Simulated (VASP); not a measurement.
# HfB3N (Pm-3m) in VASP: a series of runs

The runs below take HfB3N through single point, with PBE.

All numbers are computed with VASP 6.6.1; they aren't measurements. Logs are shortened: lines on timing, memory, paths and dates and some standing lists are left out, and cuts for length are marked.

### Step 1. The cell of the first run

The structure is cubic, space group Pm-3m (No. 221). The conventional cell has a = 3.615 Å, b = 3.615 Å, c = 3.615 Å, α = 90.00°, β = 90.00°, γ = 90.00°. Within 3.4 Å of Hf (site symmetry m-3m) lie 12 B at 2.56 Å and 8 N at 3.13 Å. Within 2.4 Å of B (site symmetry 4/mmm) lie 2 N at 1.81 Å. Within 2.4 Å of N (site symmetry m-3m) lie 6 B at 1.81 Å.

The cell was generated, and may not be a known phase.

### Step 2. Single point, PBE

File INCAR:

```
PREC = Accurate ; ENCUT = 600
EDIFF = 1E-6 ; ISMEAR = 0
SIGMA = 0.1 ; LREAL = False
LASPH = True ; NELM = 120
ALGO = Normal ; ISIF = 2
LWAVE = False ; LCHARG = False
GGA = PE ; NBANDS = 20
GGA_COMPAT = False
```

File KPOINTS:

```
Automatic mesh
0
Gamma
  10 10 10
```

File POSCAR:

```
HfB3N
1.0
    3.6149624316      0.0000000000      0.0000000000
    0.0000000000      3.6149624316      0.0000000000
    0.0000000000      0.0000000000      3.6149624316
Hf B N
1 3 1
Direct
    0.5000000000      0.5000000000      0.5000000000
    0.5000000000      0.0000000000      0.0000000000
    0.0000000000      0.5000000000      0.0000000000
    0.0000000000      0.0000000000      0.5000000000
    0.0000000000      0.0000000000      0.0000000000
```

Potentials or basis: VASP PAW PBE potentials, release 64 (Hf_pv, B, N).

On the command line:

```
$ cat potpaw_PBE.64/Hf_pv/POTCAR potpaw_PBE.64/B/POTCAR potpaw_PBE.64/N/POTCAR > POTCAR
$ mpirun -np 1 vasp_std > vasp.out
```

OUTCAR:

```text
PREC = Accurate
   ENCUT = 600
   EDIFF = 1E-6
   ISMEAR = 0
   LREAL = False
   LASPH = True
   NELM = 120
   ISIF = 2
   GGA = PE

 ion  position               nearest neighbor table
   1  0.500  0.500  0.500-   2 2.56   3 2.56   4 2.56   2 2.56   3 2.56   2 2.56   4 2.56   2 2.56
                             3 2.56   4 2.56   3 2.56   4 2.56
   2  0.500  0.000  0.000-   5 1.81   5 1.81   1 2.56   1 2.56   1 2.56   1 2.56
   3  0.000  0.500  0.000-   5 1.81   5 1.81   1 2.56   1 2.56   1 2.56   1 2.56
   4  0.000  0.000  0.500-   5 1.81   5 1.81   1 2.56   1 2.56   1 2.56   1 2.56
   5  0.000  0.000  0.000-   2 1.81   3 1.81   4 1.81   4 1.81   3 1.81   2 1.81

  LATTYP: Found a simple cubic cell.
 ALAT       =     3.6149624316

  Lattice vectors:

 A1 = (   3.6149624316,   0.0000000000,   0.0000000000)
 A2 = (   0.0000000000,   3.6149624316,   0.0000000000)
 A3 = (   0.0000000000,   0.0000000000,   3.6149624316)

Analysis of symmetry for initial positions (statically):
=====================================================================
 Subroutine PRICEL returns:
 Original cell was already a primitive cell.

 Routine SETGRP: Setting up the symmetry group for a
 simple cubic supercell.

 Subroutine GETGRP returns: Found 48 space group operations
 (whereof 48 operations were pure point group operations)
 out of a pool of 48 trial point group operations.

The static configuration has the point symmetry O_h .

Analysis of symmetry for dynamics (positions and initial velocities):
=====================================================================
 Subroutine PRICEL returns:
 Original cell was already a primitive cell.

 Routine SETGRP: Setting up the symmetry group for a
 simple cubic supercell.

 Subroutine GETGRP returns: Found 48 space group operations
 (whereof 48 operations were pure point group operations)
 out of a pool of 48 trial point group operations.

The dynamic configuration has the point symmetry O_h .

 Subroutine INISYM returns: Found 48 space group operations
 (whereof 48 operations are pure point group operations),
 and found     1 'primitive' translations

----------------------------------------------------------------------------------------

                                     Primitive cell

  volume of cell :      47.2402

  direct lattice vectors                    reciprocal lattice vectors
     3.614962432  0.000000000  0.000000000     0.276628048  0.000000000  0.000000000
     0.000000000  3.614962432  0.000000000     0.000000000  0.276628048  0.000000000
     0.000000000  0.000000000  3.614962432     0.000000000  0.000000000  0.276628048

  length of vectors
     3.614962432  3.614962432  3.614962432     0.276628048  0.276628048  0.276628048

  position of ions in fractional coordinates (direct lattice)
     0.500000000  0.500000000  0.500000000
     0.500000000  0.000000000  0.000000000
     0.000000000  0.500000000  0.000000000
     0.000000000  0.000000000  0.500000000
     0.000000000  0.000000000  0.000000000

  ion indices of the primitive-cell ions
   primitive index   ion index
                 1           1
                 2           2
                 3           3
                 4           4
                 5           5

----------------------------------------------------------------------------------------

 KPOINTS: Automatic mesh

Automatic generation of k-mesh.
 Grid dimensions read from file:
 generate k-points for:   10   10   10

 Generating k-lattice:

  Cartesian coordinates                     Fractional coordinates (reciprocal lattice)
     0.027662805  0.000000000  0.000000000     0.100000000  0.000000000  0.000000000
     0.000000000  0.027662805  0.000000000     0.000000000  0.100000000  0.000000000
     0.000000000  0.000000000  0.027662805     0.000000000  0.000000000  0.100000000

  Length of vectors
     0.027662805  0.027662805  0.027662805

  Shift w.r.t. Gamma in fractional coordinates (k-lattice)
     0.000000000  0.000000000  0.000000000

 Subroutine IBZKPT returns following result:
 ===========================================

 Found     56 irreducible k-points:

 Following reciprocal coordinates:
            Coordinates               Weight
  0.000000  0.000000  0.000000      1.000000
  0.100000  0.000000  0.000000      6.000000
  0.200000  0.000000  0.000000      6.000000
  0.300000  0.000000  0.000000      6.000000
  0.400000  0.000000  0.000000      6.000000
  0.500000  0.000000  0.000000      3.000000
[... 16 lines left out ...]
  0.200000  0.100000  0.100000     24.000000
  0.300000  0.100000  0.100000     24.000000
 [... further k-points ...]
   k-points           NKPTS =     56   k-points in BZ     NKDIM =     56   number of bands    NBANDS=     20
   number of dos      NEDOS =    301   number of ions     NIONS =      5
   total plane-waves  NPLWV =  27000
   dimension x,y,z NGX =    30 NGY =   30 NGZ =   30
   dimension x,y,z NGXF=    60 NGYF=   60 NGZF=   60
   ions per type =               1   3   1
   NGX,Y,Z   is equivalent  to a cutoff of  13.80, 13.80, 13.80 a.u.
   NGXF,Y,Z  is equivalent  to a cutoff of  27.59, 27.59, 27.59 a.u.
 SYSTEM =  unknown system
   PREC   = accura    normal or accurate (medium, high low for compatibility)
   ISTART =      0    job   : 0-new  1-cont  2-samecut
   ICHARG =      2    charge: 1-file 2-atom 10-const
   ISPIN  =      1    spin polarized calculation?
   LNONCOLLINEAR =      F non collinear calculations
   LSORBIT =      F    spin-orbit coupling
   LASPH  =      T    aspherical Exc in radial PAW
   ENCUT  =  600.0 eV  44.10 Ry    6.64 a.u.   7.22  7.22  7.22*2*pi/ulx,y,z
   NELM   =    120;   NELMIN=  2; NELMDL= -5     # of ELM steps
   EDIFF  = 0.1E-05   stopping-criterion for ELM
   LREAL  =      F    real-space projection
   EDIFFG = 0.1E-04   stopping-criterion for IOM
   NSW    =      0    number of steps for IOM
   IBRION =     -1    ionic relax: 0-MD 1-quasi-New 2-CG
   NFREE  =      0    steps in history (QN), initial steepest desc. (CG)
   ISIF   =      2    stress and relaxation
   ISYM   =      2    0-nonsym 1-usesym 2-fastsym
   POTIM  = 0.5000    time-step for ionic-motion
   TEBEG  =    0.0;   TEEND  =   0.0 temperature during run
   PSTRESS=    0.0 pullay stress
   NELECT =      24.0000    total number of electrons
   NUPDOWN=      -1.0000    fix difference up-down
   EMIN   =  10.00;   EMAX   =-10.00  energy-range for DOS
   EFERMI =   0.00;   METHOD = LEGACY
   ISMEAR =     0;   SIGMA  =   0.10  broadening in eV -4-tet -1-fermi 0-gaus
   EFERMI_NEDOS =   21; number of points for ismear=-14 and -15
   IALGO  =     38    algorithm
   IMIX   =      4    mixing-type and parameters
     AMIX     =   0.40;   BMIX     =  1.00
     AMIX_MAG =   1.60;   BMIX_MAG =  1.00
  volume/ion in A,a.u.               =       9.45        63.76
  Fermi-wavevector in a.u.,A,eV,Ry     =   1.306296  2.468541 23.217092  1.706408
  Thomas-Fermi vector in A             =   2.437107
   LORBIT       =      0    0 simple, 1 ext, 2 COOP (PROOUT), +10 PAW based schemes
   GGA     = PE    functional components
   LHFCALC =     F    Hartree Fock is set to
   AEXX    =    0.0000 exact exchange contribution
   IVDW    =     0    specifies the selected vdW correction
   LEPSILON=     F    determine dielectric tensor
   LRPA    =     F    only Hartree local field effects (RPA)
 non-spin polarized calculation
 Gauss-broadening in eV      SIGMA  =   0.10
  energy-cutoff  :      600.00
  volume of cell :       47.24
 maximum number of plane-waves:      1600
 NGX is ok and might be reduce to    30

 number of electron      24.0000000 magnetization

 Free energy of the ion-electron system (eV)
  ---------------------------------------------------
  ext. energy  EPLUGINS =         0.00000000
  ---------------------------------------------------
  free energy    TOTEN  =       -32.12107781 eV

  energy without entropy =      -32.11117485  energy(sigma->0) =      -32.11612633

 E-fermi :   6.8488     XC(G=0): -12.2366

 val. band max:        6.8063202515   @ k =   0.5000   0.3000   0.1000
 cond. band min:       6.8616423389   @ k =   0.5000   0.3000   0.0000
 fundamental gap:      0.0553220874
 Fermi energy:         6.8488477472

 k-point     1 :       0.0000    0.0000    0.0000
  band No.  band energies     occupation
      1     -23.2924      2.00000
      2     -23.2924      2.00000
      3     -23.2924      2.00000
      4     -11.4410      2.00000
      5      -1.0414      2.00000
      6      -1.0414      2.00000
[... 12 lines left out ...]
     19       9.3612      0.00000
     20      11.5061      0.00000

 k-point     2 :       0.1000    0.0000    0.0000
  band No.  band energies     occupation
      1     -23.3077      2.00000
      2     -23.2906      2.00000
      3     -23.2906      2.00000
      4     -11.3928      2.00000
      5      -1.7378      2.00000
      6      -1.0290      2.00000
[... 12 lines left out ...]
     19      10.7440      0.00000
     20      11.6127      0.00000

 k-point     3 :       0.2000    0.0000    0.0000
  band No.  band energies     occupation
      1     -23.3478      2.00000
      2     -23.2861      2.00000
      3     -23.2861      2.00000
      4     -11.2621      2.00000
      5      -2.7489      2.00000
      6      -0.9975      2.00000
[... 12 lines left out ...]
     19      12.3285      0.00000
     20      12.3285      0.00000

 k-point     4 :       0.3000    0.0000    0.0000
  band No.  band energies     occupation
      1     -23.3966      2.00000
      2     -23.2805      2.00000
      3     -23.2805      2.00000
      4     -11.0896      2.00000
      5      -3.6023      2.00000
      6      -0.9601      2.00000
[... 429 lines left out ...]
 k-point    23 :       0.2000    0.1000    0.1000
  band No.  band energies     occupation
      1     -23.3439      2.00000
      2     -23.3001      2.00000
      3     -23.2987      2.00000
      4     -11.1890      2.00000
      5      -2.7066      2.00000
      6      -1.4556      2.00000
[... 12 lines left out ...]
     19      11.7080      0.00000
     20      13.5353      0.00000

 k-point    24 :       0.3000    0.1000    0.1000
  band No.  band energies     occupation
      1     -23.3923      2.00000
      2     -23.2942      2.00000
      3     -23.2931      2.00000
      4     -11.0377      2.00000
      5      -3.4564      2.00000
      6      -1.3148      2.00000
[... 12 lines left out ...]
     19      13.2018      0.00000
     20      14.4242      0.00000

 [... further k-points ...]

------------------------ aborting loop because EDIFF is reached ----------------------------------------

  FORCE on cell =-STRESS in cart. coord.  units (eV):
  Direction    XX          YY          ZZ          XY          YZ          ZX
  --------------------------------------------------------------------------------------
  -------------------------------------------------------------------------------------
  Total       -0.0600331     -0.0600331     -0.0600331      0.0000000      0.0000000      0.0000000
  in kB       -2.0360574     -2.0360574     -2.0360574      0.0000000      0.0000000      0.0000000
  external PRESSURE =      -2.0360574 kB  Pullay stress =       0.0000000 kB

 VOLUME and BASIS-vectors are now :
 -----------------------------------------------------------------------------
  energy-cutoff  :      600.00
  volume of cell :       47.24
      direct lattice vectors                 reciprocal lattice vectors
     3.614962432  0.000000000  0.000000000     0.276628048  0.000000000  0.000000000
     0.000000000  3.614962432  0.000000000     0.000000000  0.276628048  0.000000000
     0.000000000  0.000000000  3.614962432     0.000000000  0.000000000  0.276628048

 POSITION                                       TOTAL-FORCE (eV/Angst)
 -----------------------------------------------------------------------------------
      1.80748      1.80748      1.80748         0.000000      0.000000      0.000000
      1.80748      0.00000      0.00000         0.000000      0.000000      0.000000
      0.00000      1.80748      0.00000         0.000000      0.000000      0.000000
      0.00000      0.00000      1.80748         0.000000      0.000000      0.000000
      0.00000      0.00000      0.00000         0.000000      0.000000      0.000000
 -----------------------------------------------------------------------------------
    total drift:                                0.000000      0.000000      0.000000

  FREE ENERGIE OF THE ION-ELECTRON SYSTEM (eV)
  ---------------------------------------------------
  free  energy   TOTEN  =       -32.1210778139 eV

  energy  without entropy=      -32.1111748478  energy(sigma->0) =      -32.11612633
```

Run time: 48 s. Hardware: 1 thread of Intel Xeon (Emerald Rapids), shared host; peak memory 0.22 GiB.

What came out:

```
Free energy            : -32.1211 eV
Pressure               : -0.2 GPa
Band gap on the k mesh : zero (bands 12 and 13 overlap by 3.49 eV)
```

Caveat: spin-orbit coupling is left out, which moves the levels of the heavy elements.

(Continued in part 2 of 2.)

The gap in the log of VASP goes by the Fermi energy; the results here count the filled bands.